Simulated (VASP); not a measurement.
# WC: single point with r2SCAN

WC:

```
W C
1.0
     2.91284    0.00000    0.00000
    -1.45642    2.52259    0.00000
     0.00000    0.00000    2.83618
W C
1 1
Direct
  0.00000 0.00000 0.00000
  0.66667 0.33333 0.50000
```

```json
{
 "Program": "VASP 6.6.1",
 "Task": "single point",
 "Functional": "r2SCAN",
 "Potentials or basis": "VASP PAW PBE potentials, release 64 (W_sv, C_h)",
 "Cutoff": "1430 eV",
 "k mesh": "13 × 13 × 12",
 "Occupations": "fermi-dirac, width 0.1 eV",
 "Spin": "no spin polarisation",
 "Dipole correction": "no",
 "Further INCAR settings": "ALGO = Normal; EDIFF = 1e-06; NBANDS = 16"
}
```

The pressure is 1.7 GPa and the band gap on the k mesh is zero (bands 9 and 10 overlap by 1.32 eV).

Stress tensor (GPa, compression positive):
```
1.62 0.00 0.00
0.00 1.62 0.00
0.00 0.00 1.72
```

Levels at points of the mesh, in eV from the Fermi level:
| k point | band 6 | band 7 | band 8 | band 9 | band 10 | band 11 | band 12 | band 13 |
| --- | --- | --- | --- | --- | --- | --- | --- | --- |
| (0.00, 0.00, 0.00) | -4.48 | -3.49 | -3.49 | 0.11 | 3.39 | 3.39 | 5.93 | 5.93 |
| (0.00, 0.00, 0.50) | -8.99 | -2.12 | -2.12 | -0.58 | -0.58 | 3.83 | 4.81 | 4.81 |

Wall time 6.5 min on 1 thread of AMD EPYC 9R14 (Zen 4) (shared host), peak memory 0.36 GiB.

Caveat: the PAW data sets were made with another functional, which shifts forces and pressure a little; spin-orbit coupling is left out, which moves the levels of the heavy elements.
